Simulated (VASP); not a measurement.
# CaSe2 (P6_3/mmc) in VASP: further runs, part 2 of 2

VASP 6.6.1.

**3. Single point, r2SCAN**

POSCAR reads:

```
CaSe2
1.0
    3.4664560000      0.0000000000      0.0000000000
   -1.7332280000      3.0020440000      0.0000000000
    0.0000000000      0.0000000000     13.6883820000
Ca Se
2 4
Direct
    0.3333300000      0.6666700000      0.2500000000
    0.6666600000      0.3333300000      0.7500000000
    0.3333300000      0.6666700000      0.6211000000
    0.6666600000      0.3333300000      0.1211000000
    0.3333300000      0.6666700000      0.8789000000
    0.6666700000      0.3333400000      0.3789000000
```

INCAR.step1 reads:

```
SYSTEM = CaSe2
PREC = Accurate
ENCUT = 520
ISMEAR = -1
SIGMA = 0.0248
LREAL = .FALSE.
LASPH = .TRUE.
NELM = 100
NBANDS = 31
ISYM = 0
GGA = PE
ALGO = Normal
EDIFF = 1E-4
LWAVE = .TRUE.
LCHARG = .FALSE.
```

INCAR.step2 reads:

```
SYSTEM = CaSe2
PREC = Accurate
ENCUT = 520
EDIFF = 1E-6
ISMEAR = -1
SIGMA = 0.0248
LREAL = .FALSE.
LASPH = .TRUE.
NELM = 100
ALGO = Normal
ISIF = 2
LWAVE = .FALSE.
LCHARG = .FALSE.
METAGGA = R2SCAN
LMIXTAU = .TRUE.
NBANDS = 31
ISYM = 0
ISTART = 1
```

KPOINTS reads:

```
regular mesh
0
G
  6 6 2
  0 0 0
```

Potentials or basis: VASP PAW PBE potentials, release 64 (Ca_sv, Se).

Started as:

```bash
$ cat potpaw_PBE.64/Ca_sv/POTCAR potpaw_PBE.64/Se/POTCAR > POTCAR
$ cp INCAR.step1 INCAR
$ mpirun -np 1 vasp_std > vasp.out
$ cp INCAR.step2 INCAR
$ mpirun -np 1 vasp_std > vasp.out
```

OUTCAR:

```text
SYSTEM = CaSe2
   PREC = Accurate
   ENCUT = 520
   EDIFF = 1E-6
   ISMEAR = -1
   LREAL = .FALSE.
   LASPH = .TRUE.
   NELM = 100
   ISIF = 2
   METAGGA = R2SCAN
   ISYM = 0
   ISTART = 1

 ion  position               nearest neighbor table
   1  0.333  0.667  0.250-   6 2.67   4 2.67   6 2.67   4 2.67   4 2.67   6 2.67
   2  0.667  0.333  0.750-   3 2.67   5 2.67   3 2.67   5 2.67   3 2.67   5 2.67
   3  0.333  0.667  0.621-   2 2.67   2 2.67   2 2.67
   4  0.667  0.333  0.121-   1 2.67   1 2.67   1 2.67
   5  0.333  0.667  0.879-   2 2.67   2 2.67   2 2.67
   6  0.667  0.333  0.379-   1 2.67   1 2.67   1 2.67

IMPORTANT INFORMATION: All symmetrisations will be switched off!
NOSYMM: (Re-)initialisation of all symmetry stuff for point group C_1.

----------------------------------------------------------------------------------------

                                     Primitive cell

  volume of cell :     142.4475

  direct lattice vectors                    reciprocal lattice vectors
     3.466456000  0.000000000  0.000000000     0.288479069  0.166553188  0.000000000
    -1.733228000  3.002044000  0.000000000     0.000000000  0.333106377  0.000000000
     0.000000000  0.000000000 13.688382000     0.000000000  0.000000000  0.073054653

  length of vectors
     3.466456000  3.466460367 13.688382000     0.333106797  0.333106377  0.073054653

  position of ions in fractional coordinates (direct lattice)
     0.333330000  0.666670000  0.250000000
     0.666660000  0.333330000  0.750000000
     0.333330000  0.666670000  0.621100000
     0.666660000  0.333330000  0.121100000
     0.333330000  0.666670000  0.878900000
     0.666670000  0.333340000  0.378900000

  ion indices of the primitive-cell ions
   primitive index   ion index
                 1           1
                 2           2
                 3           3
                 4           4
                 5           5
                 6           6

----------------------------------------------------------------------------------------

 KPOINTS: regular mesh

Automatic generation of k-mesh.
 Grid dimensions read from file:
 generate k-points for:    6    6    2

 Generating k-lattice:

  Cartesian coordinates                     Fractional coordinates (reciprocal lattice)
     0.048079845  0.027758865  0.000000000     0.166666667 -0.000000000  0.000000000
     0.000000000  0.055517729  0.000000000     0.000000000  0.166666667  0.000000000
     0.000000000  0.000000000  0.036527327     0.000000000  0.000000000  0.500000000

  Length of vectors
     0.055517799  0.055517729  0.036527327

  Shift w.r.t. Gamma in fractional coordinates (k-lattice)
     0.000000000  0.000000000  0.000000000

 Subroutine IBZKPT returns following result:
 ===========================================

 Found     40 irreducible k-points:

 Following reciprocal coordinates:
            Coordinates               Weight
  0.000000  0.000000  0.000000      1.000000
  0.166667  0.000000  0.000000      2.000000
  0.000000  0.166667  0.000000      2.000000
 -0.166667  0.166667  0.000000      2.000000
  0.333333  0.000000  0.000000      2.000000
  0.000000  0.333333  0.000000      2.000000
[... 16 lines left out ...]
  0.000000  0.166667  0.500000      2.000000
 -0.166667  0.166667  0.500000      2.000000
 [... further k-points ...]
   k-points           NKPTS =     40   k-points in BZ     NKDIM =     40   number of bands    NBANDS=     31
   number of dos      NEDOS =    301   number of ions     NIONS =      6
   total plane-waves  NPLWV =  84672
   dimension x,y,z NGX =    28 NGY =   28 NGZ =  108
   dimension x,y,z NGXF=    56 NGYF=   56 NGZF=  216
   ions per type =               2   4
   NGX,Y,Z   is equivalent  to a cutoff of  13.43, 13.43, 13.12 a.u.
   NGXF,Y,Z  is equivalent  to a cutoff of  26.86, 26.86, 26.23 a.u.
 SYSTEM =  CaSe2
   PREC   = accura    normal or accurate (medium, high low for compatibility)
   ISTART =      1    job   : 0-new  1-cont  2-samecut
   ICHARG =      0    charge: 1-file 2-atom 10-const
   ISPIN  =      1    spin polarized calculation?
   LNONCOLLINEAR =      F non collinear calculations
   LSORBIT =      F    spin-orbit coupling
   LASPH  =      T    aspherical Exc in radial PAW
   ENCUT  =  520.0 eV  38.22 Ry    6.18 a.u.   6.45  6.45 25.45*2*pi/ulx,y,z
   NELM   =    100;   NELMIN=  2; NELMDL=  0     # of ELM steps
   EDIFF  = 0.1E-05   stopping-criterion for ELM
   LREAL  =      F    real-space projection
   EDIFFG = 0.1E-04   stopping-criterion for IOM
   NSW    =      0    number of steps for IOM
   IBRION =     -1    ionic relax: 0-MD 1-quasi-New 2-CG
   NFREE  =      0    steps in history (QN), initial steepest desc. (CG)
   ISIF   =      2    stress and relaxation
   ISYM   =      0    0-nonsym 1-usesym 2-fastsym
   POTIM  = 0.5000    time-step for ionic-motion
   TEBEG  =    0.0;   TEEND  =   0.0 temperature during run
   PSTRESS=    0.0 pullay stress
   NELECT =      44.0000    total number of electrons
   NUPDOWN=      -1.0000    fix difference up-down
   EMIN   =  10.00;   EMAX   =-10.00  energy-range for DOS
   EFERMI =   0.00;   METHOD = LEGACY
   ISMEAR =    -1;   SIGMA  =   0.02  broadening in eV -4-tet -1-fermi 0-gaus
   EFERMI_NEDOS =   21; number of points for ismear=-14 and -15
   IALGO  =     38    algorithm
   IMIX   =      4    mixing-type and parameters
     AMIX     =   0.40;   BMIX     =  1.00
     AMIX_MAG =   1.60;   BMIX_MAG =  1.00
  volume/ion in A,a.u.               =      23.74       160.21
  Fermi-wavevector in a.u.,A,eV,Ry     =   1.106643  2.091252 16.662485  1.224658
  Thomas-Fermi vector in A             =   2.243146
   LORBIT       =      0    0 simple, 1 ext, 2 COOP (PROOUT), +10 PAW based schemes
   METAGGA = R2SCAN    functional components
   LHFCALC =     F    Hartree Fock is set to
   AEXX    =    0.0000 exact exchange contribution
   IVDW    =     0    specifies the selected vdW correction
   LEPSILON=     F    determine dielectric tensor
   LRPA    =     F    only Hartree local field effects (RPA)
 non-spin polarized calculation
  energy-cutoff  :      520.00
  volume of cell :      142.45
 maximum number of plane-waves:      3861
 NGX is ok and might be reduce to    28

 number of electron      44.0000001 magnetization

 Free energy of the ion-electron system (eV)
  ---------------------------------------------------
  ext. energy  EPLUGINS =         0.00000000
  ---------------------------------------------------
  free energy    TOTEN  =       -73.09296102 eV

  energy without entropy =      -73.07284094  energy(sigma->0) =      -73.08290098

 E-fermi :   2.3462     XC(G=0):  -9.9292

 val. band max:        2.3457835703   @ k =  -0.3333   0.3333   0.0000
 cond. band min:       2.3593212977   @ k =   0.0000   0.1667   0.0000
 fundamental gap:      0.0135377275
 Fermi energy:         2.3461662343

 k-point     1 :       0.0000    0.0000    0.0000
  band No.  band energies     occupation
      1     -38.0399      2.00000
      2     -38.0398      2.00000
      3     -18.5140      2.00000
      4     -18.5121      2.00000
      5     -18.1573      2.00000
      6     -18.1573      2.00000
[... 23 lines left out ...]
     30       8.6905      0.00000
     31       9.0441      0.00000

 k-point     2 :       0.1667    0.0000    0.0000
  band No.  band energies     occupation
      1     -38.0255      2.00000
      2     -38.0254      2.00000
      3     -18.4594      2.00000
      4     -18.4579      2.00000
      5     -18.3049      2.00000
      6     -18.3047      2.00000
[... 23 lines left out ...]
     30       8.8677      0.00000
     31       8.8730      0.00000

 k-point     3 :       0.0000    0.1667    0.0000
  band No.  band energies     occupation
      1     -38.0255      2.00000
      2     -38.0254      2.00000
      3     -18.4594      2.00000
      4     -18.4579      2.00000
      5     -18.3049      2.00000
      6     -18.3047      2.00000
[... 703 lines left out ...]
     30       8.7890      0.00000
     31       9.0893      0.00000

 k-point    24 :      -0.1667    0.1667    0.5000
  band No.  band energies     occupation
      1     -38.0255      2.00000
      2     -38.0254      2.00000
      3     -18.4587      2.00000
      4     -18.4586      2.00000
      5     -18.3049      2.00000
      6     -18.3048      2.00000
[... 23 lines left out ...]
     30       8.7890      0.00000
     31       9.0892      0.00000

 [... further k-points ...]

------------------------ aborting loop because EDIFF is reached ----------------------------------------

  FORCE on cell =-STRESS in cart. coord.  units (eV):
  Direction    XX          YY          ZZ          XY          YZ          ZX
  --------------------------------------------------------------------------------------
  -------------------------------------------------------------------------------------
  Total       10.7800216     10.7804626     18.1320396      0.0000486     -0.0001634     -0.0000909
  in kB      121.2482150    121.2531748    203.9399829      0.0005465     -0.0018382     -0.0010226
  external PRESSURE =     148.8137909 kB  Pullay stress =       0.0000000 kB

 VOLUME and BASIS-vectors are now :
 -----------------------------------------------------------------------------
  energy-cutoff  :      520.00
  volume of cell :      142.45
      direct lattice vectors                 reciprocal lattice vectors
     3.466456000  0.000000000  0.000000000     0.288479069  0.166553188  0.000000000
    -1.733228000  3.002044000  0.000000000     0.000000000  0.333106377  0.000000000
     0.000000000  0.000000000 13.688382000     0.000000000  0.000000000  0.073054653

 POSITION                                       TOTAL-FORCE (eV/Angst)
 -----------------------------------------------------------------------------------
     -0.00002      2.00137      3.42210         0.000069     -0.000019      0.000143
      1.73321      1.00067     10.26629        -0.000001      0.000131      0.000300
     -0.00002      2.00137      8.50185         0.000003     -0.000069     -2.576877
      1.73321      1.00067      1.65766        -0.000013      0.000057     -2.576718
     -0.00002      2.00137     12.03072         0.000006     -0.000067      2.576526
      1.73323      1.00070      5.18653        -0.000065     -0.000033      2.576626
 -----------------------------------------------------------------------------------
    total drift:                                0.000003      0.000004      0.000403

  FREE ENERGIE OF THE ION-ELECTRON SYSTEM (eV)
  ---------------------------------------------------
  free  energy   TOTEN  =       -73.0929610173 eV

  energy  without entropy=      -73.0728409425  energy(sigma->0) =      -73.08290098
```

It took 7.3 min on 1 thread of Intel Xeon 6975P-C (Granite Rapids), shared host; peak memory 0.38 GiB.

What came out:

```
Free energy            : -73.0930 eV
Pressure               : 14.9 GPa
Largest force          : 2.577 eV/Å
Band gap on the k mesh : zero (bands 22 and 23 overlap by 1.41 eV)
```

Forces on the atoms (eV/Å):
```
Ca   0.000  0.000  0.000
Ca   0.000  0.000  0.000
Se   0.000  0.000 -2.577
Se   0.000  0.000 -2.577
Se   0.000  0.000  2.577
Se   0.000  0.000  2.577
```

Caveat: the stress differs along the axes, from 12 to 20 GPa; the PAW data sets were made with another functional, which shifts forces and pressure a little.

**4. Single point, r2SCAN**

POSCAR is that of step 3.

INCAR.step1 reads:

```
PREC     = Accurate       # precision mode
ENCUT    = 520            # plane-wave cutoff, eV
ISMEAR   = -1             # smearing method
SIGMA    = 0.0248         # smearing width, eV
LREAL    = F              # projectors in reciprocal space
LASPH    = T              # aspherical terms in the spheres
NELM     = 80             # most SCF steps
NBANDS   = 31             # bands
GGA      = PE             # functional
ALGO     = Normal         # electronic algorithm
EDIFF    = 1E-4           # SCF threshold, eV
LWAVE    = T              # write WAVECAR
LCHARG   = F              # write CHGCAR
```

INCAR.step2 reads:

```
PREC     = Accurate       # precision mode
ENCUT    = 520            # plane-wave cutoff, eV
EDIFF    = 1E-6           # SCF threshold, eV
ISMEAR   = -1             # smearing method
SIGMA    = 0.0248         # smearing width, eV
LREAL    = F              # projectors in reciprocal space
LASPH    = T              # aspherical terms in the spheres
NELM     = 80             # most SCF steps
ALGO     = Normal         # electronic algorithm
ISIF     = 2              # what is computed and relaxed
LWAVE    = F              # write WAVECAR
LCHARG   = T              # write CHGCAR
METAGGA  = R2SCAN         # meta-GGA
LMIXTAU  = T            
LELF     = T              # ELF
LVHAR    = T            
NBANDS   = 31             # bands
ISTART   = 1
```

KPOINTS reads:

```
regular mesh
0
Gamma
  6 6 2
```

Started as:

```bash
$ cat potpaw_PBE.64/Ca_sv/POTCAR potpaw_PBE.64/Se/POTCAR > POTCAR
$ cp INCAR.step1 INCAR
$ mpirun -np 1 vasp_std > vasp.out
$ cp INCAR.step2 INCAR
$ mpirun -np 1 vasp_std > vasp.out
```

Wall time 7.6 min (1 thread of Intel Xeon 6975P-C (Granite Rapids), shared host); peak memory 0.38 GiB.

Results (log left out):

| Quantity | Value |
| --- | --- |
| Free energy | -73.0930 eV |
| Pressure | 14.9 GPa |
| Largest force | 2.577 eV/Å |
| Band gap on the k mesh | zero (bands 22 and 23 overlap by 1.41 eV) |

Forces on the atoms (eV/Å):
```
Ca   0.000  0.000  0.000
Ca   0.000  0.000  0.000
Se   0.000  0.000 -2.577
Se   0.000  0.000 -2.577
Se   0.000  0.000  2.577
Se   0.000  0.000  2.577
```

Stress tensor (GPa, compression positive):
```
12.12  0.00  0.00
 0.00 12.13  0.00
 0.00  0.00 20.39
```

Levels at points of the mesh, in eV from the Fermi level:
```
           k point  band 19  band 20  band 21  band 22  band 23  band 24  band 25  band 26
(0.00, 0.00, 0.00)     0.64     0.64     0.99     0.99     1.09     1.09     3.97     4.92
(0.50, 0.00, 0.00)    -0.54    -0.49    -0.37    -0.29     0.07     0.30     2.99     3.35
(0.00, 0.50, 0.00)    -0.54    -0.49    -0.37    -0.29     0.07     0.30     2.99     3.35
(0.50, 0.50, 0.00)    -0.54    -0.49    -0.37    -0.29     0.07     0.30     2.99     3.35
(0.00, 0.00, 0.50)     0.60     0.60     1.05     1.05     1.05     1.05     4.53     4.53
(0.50, 0.00, 0.50)    -0.47    -0.47    -0.38    -0.38     0.20     0.20     3.18     3.18
(0.00, 0.50, 0.50)    -0.47    -0.47    -0.38    -0.38     0.20     0.20     3.18     3.18
(0.50, 0.50, 0.50)    -0.47    -0.47    -0.38    -0.38     0.20     0.20     3.18     3.18
```

Caveat: the stress differs along the axes, from 12 to 20 GPa; the PAW data sets were made with another functional, which shifts forces and pressure a little.

The gap in the log of VASP goes by the Fermi energy; the results here count the filled bands.